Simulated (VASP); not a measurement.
Set up this calculation in VASP 6.6.1, as the native input.

* Task: relaxation of cell and atoms
* Functional: PBE
* Potentials or basis: VASP PAW PBE potentials, release 64 (P, N)
* Cutoff: 600 eV
* k mesh: 6 × 6 × 6
* Occupations: gaussian, width 0.1 eV
* Spin: no spin polarisation
* Dipole correction: no
* Further INCAR settings: ALGO = Normal; EDIFF = 1e-07; IBRION = 2; EDIFFG = -0.04; NSW = 90; ISIF = 3

The structure of P3N lies in POSCAR:

```
P3N
1.0
    3.6948625498      0.0000000000      0.0000000000
    0.0000000000      3.6948625498      0.0000000000
    0.0000000000      0.0000000000      3.6948625498
P N
3 1
Direct
    0.5000000000      0.0000000000      0.5000000000
    0.0000000000      0.5000000000      0.5000000000
    0.5000000000      0.5000000000      0.0000000000
    0.0000000000      0.0000000000      0.0000000000
```

The cell was generated, and may not be a known phase.

One way to write it, as run:

INCAR

```
SYSTEM = P3N
ALGO     = Normal         ! electronic algorithm
EDIFF    = 1E-7           ! SCF threshold, eV
EDIFFG   = -0.04          ! ionic threshold
ENCUT    = 600            ! plane-wave cutoff, eV
GGA      = PE             ! functional
GGA_COMPAT= .FALSE.      
IBRION   = 2              ! ionic algorithm
ISIF     = 3              ! what is computed and relaxed
ISMEAR   = 0              ! smearing method
LASPH    = .TRUE.         ! aspherical terms in the spheres
LCHARG   = .FALSE.        ! write CHGCAR
LREAL    = .FALSE.        ! projectors in reciprocal space
LWAVE    = .FALSE.        ! write WAVECAR
NELM     = 120            ! most SCF steps
NELMIN   = 4            
NSW      = 90             ! ionic steps
PREC     = Accurate       ! precision mode
SIGMA    = 0.1            ! smearing width, eV
```

KPOINTS

```
k-points
0
G
  6 6 6
  0 0 0
```

Potentials or basis: VASP PAW PBE potentials, release 64 (P, N).

The run is started by

```console
$ cat potpaw_PBE.64/P/POTCAR potpaw_PBE.64/N/POTCAR > POTCAR
$ mpirun -np 1 vasp_std > vasp.out
```

It gave:

The relaxed volume is 12.44 Å³/atom. The relaxed cell is a = 3.678 Å, b = 3.678 Å, c = 3.678 Å, α = 90.00°, β = 90.00°, γ = 90.00° and the space group after relaxing (to 0.1 Å) is Pm-3m (No. 221). The energy gained by relaxing is 0.5 meV/atom and the ionic steps are 2. The pressure after relaxing is 0.3 GPa and the band gap on the k mesh is zero (bands 10 and 11 overlap by 3.33 eV).

Wall time 36 s on 1 thread of Intel(R) Xeon(R) Processor (Emerald Rapids) (shared host), peak memory 0.16 GiB.
